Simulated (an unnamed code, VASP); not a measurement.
# BaLi2Pd in VASP and in the unnamed code

```xyz
4
Lattice="2.2579 1.3036 5.7684 -2.2579 1.3036 5.7684 0.0000 -2.6072 5.7684" Properties=species:S:1:pos:R:3 pbc="T T T"
Ba    0.0000    0.0000    8.6526
Li    0.0000    0.0000    5.3155
Li    0.0000    0.0000   11.9897
Pd    0.0000    0.0000    0.0000
```

Alike in both runs: functional PBE; k mesh 6 × 6 × 6; occupations gaussian, width 0.1 eV; no spin polarisation.

The unnamed code relaxed the structure, and its values are those at the end. VASP's run is a single point on that final structure, the one shown.

|  | VASP | unnamed code |
| --- | --- | --- |
| version | VASP 6.6.1 | unnamed code |
| potentials or method | VASP PAW PBE potentials, release 64 (Ba_sv, Li_sv, Pd) | scalar-relativistic, plane waves, PAW |
| plane-wave cutoff (eV) | 520 | 420 |
| valence electrons in the cell | 26 | 34 |

```csv
,VASP,unnamed code,unnamed code less VASP
gap on the k mesh at the Fermi level (eV),none,none,-
rms of the force components (eV/Å),0.003,0.004,+0.0013
```

A gap of «none» marks a metal or a gap that the smearing closes. VASP's potentials hold 26 valence electrons a cell and the unnamed code's 34, so a difference there can come from the potentials and not from the codes.

Spin-orbit coupling is off throughout. Noted on VASP's run: the cutoff is under 1.25 times that of the potentials, so the pressure is a little rough.

How long it took:

- unnamed code: 51 s of wall time on 1 thread of an Arm Neoverse V2, started by `dft run input.yaml --threads 1 --pin off --max-ram 2560MiB --backend cpu --events-out ev --progress --plain --runs-dir out`.

Each run was timed once on a host shared with other jobs, which can slow it. The unnamed code's time covers its whole relaxation, of 15 steps. The unnamed code was a development build.
